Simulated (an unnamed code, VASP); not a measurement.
# Two plane-wave programs on PbS

INCAR

```
  PREC = Accurate
  ENCUT = 520
  EDIFF = 1E-7
  ISMEAR = -1
  SIGMA = 0.05
  LREAL = F
  LASPH = T
  NELM = 100
  ALGO = Normal
  ISIF = 2
  LWAVE = F
  LCHARG = T
  GGA = RE
  LELF = T
  LVHAR = T
  NBANDS = 28
```

File KPOINTS:

```
regular mesh
0
Gamma
  7 7 6
```

File POSCAR:

```
PbS
1.0
    2.0937276176     -6.0309754840      0.0000000000
    2.0937276176      6.0309754840      0.0000000000
    0.0000000000      0.0000000000      4.3076616397
Pb S
2 2
Direct
    0.1305633500      0.8694366500      0.2500000000
    0.8694366500      0.1305633500      0.7500000000
    0.3547970900      0.6452029100      0.2500000000
    0.6452029100      0.3547970900      0.7500000000
```

input.yaml

```yaml
crystal:
  lattice:
    - [2.0937276176, -6.030975484, 0.0]
    - [2.0937276176, 6.030975484, 0.0]
    - [0.0, 0.0, 4.3076616397]
  atoms:
    - { symbol: Pb, position: [0.13056335, 0.86943665, 0.25] }
    - { symbol: Pb, position: [0.86943665, 0.13056335, 0.75] }
    - { symbol: S, position: [0.35479709, 0.64520291, 0.25] }
    - { symbol: S, position: [0.64520291, 0.35479709, 0.75] }
hamiltonian:
  xc: revpbe
  pseudopotentials: { kind: paw }
kpoints:
  mp_grid: { grid: [7, 7, 6] }
scf:
  occupations: { method: fermi_dirac, width: 0.05 }
output:
  forces: true
  stress: true
  eigenvalues: true
```

Alike in both runs: task single point; functional revPBE; k mesh 7 × 7 × 6; occupations fermi-dirac, width 0.05 eV; no spin polarisation.

```csv
,VASP,unnamed code
version,VASP 6.6.1,unnamed code
potentials or method,"VASP PAW PBE potentials, release 64 (Pb_d, S)",unnamed-code PAW
plane-wave cutoff (eV),520,420
valence electrons in the cell,40,40
```

The unnamed code gave:

- gap on the k mesh at the Fermi level (eV): 1.36
- least direct gap on the mesh (eV): 1.49
- pressure (GPa): 1.4
- traceless stress, the component that is largest in VASP (GPa): 0.28
- rms of the force components (eV/Å): 0.023

Which values does VASP return?

gap on the k mesh at the Fermi level (eV): 1.36; least direct gap on the mesh (eV): 1.49; pressure (GPa): 1.3; traceless stress, the component that is largest in VASP (GPa): 0.27; rms of the force components (eV/Å): 0.025.

VASP's potentials were made for PBE, not for revPBE. Atom by atom the forces differ by 0.003 eV/Å (rms over components).

Neither program's run includes spin-orbit coupling. Noted on the unnamed code's run: odd divisions of the mesh miss points on the zone boundary, where band edges often lie, so the gap on the mesh can be too wide.

Run times:

|  | VASP | unnamed code |
| --- | --- | --- |
| wall time | not given | 4.5 s |
| run on | 1 core | 2 threads |
| processor | AMD EPYC 9R45 (Zen 5) | Arm Neoverse V2 |
| launch command | `mpirun -np 1 vasp_std > vasp.out` | `dft run input.yaml --threads 2 --pin off --max-ram 5120MiB --backend cpu --events-out ev --progress --plain --runs-dir out` |

Each time is that of a single run on a host shared with other jobs, which can slow it. A run may also have computed things that aren't shown. The unnamed code was a development build.
